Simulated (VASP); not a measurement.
CsH:

```
Cs H
1.0
     0.14220    3.53252    3.53252
     3.53252    0.14220    3.53252
     3.53252    3.53252    0.14220
Cs H
1 1
Direct
  0.00397 0.00397 0.00397
  0.24603 0.24603 0.24603
```

This cell differs from its parent crystal: epitaxial 111 strain -3.0%.

Base run:

```yaml
Program: VASP 6.6.1
Functional: HSE06
Potentials_or_basis: VASP PAW PBE potentials, release 64 (Cs_sv, H)
Cutoff: 520 eV
k_mesh: 4 × 4 × 4
Occupations: gaussian, width 0.01 eV
Spin: no spin polarisation
```

Its results: band gap on the k mesh 3.77 eV (least direct gap 3.81 eV); pressure 0.2 GPa; largest force 0.007 eV/Å.

**Question.** The run is repeated on the same cell with these changes: functional from HSE06 to PBE; cutoff from 520 eV to 500 eV. What comes out?

**Answer.** Band gap on the k mesh 2.85 eV (least direct gap 2.90 eV); pressure 0.2 GPa; largest force 0.007 eV/Å.

Caveats: the structure was generated, so it needn't be the stable form of CsH; spin-orbit coupling is left out, which moves the levels of the heavy elements; the PAW data sets were made with another functional, which shifts forces and pressure a little (at least some runs).

A k mesh can miss the band edges.

Wall times with 2 atoms in the input: PBE single point, 13 s on one MPI rank of Intel Xeon 8481C; HSE06 single point, 4 min on one MPI rank of Intel Xeon 6975P-C (Granite Rapids). Launch command: `mpirun -np 1 vasp_std > vasp.out`. Each time covers all that its run computed. The hosts were shared, so the times are rough.
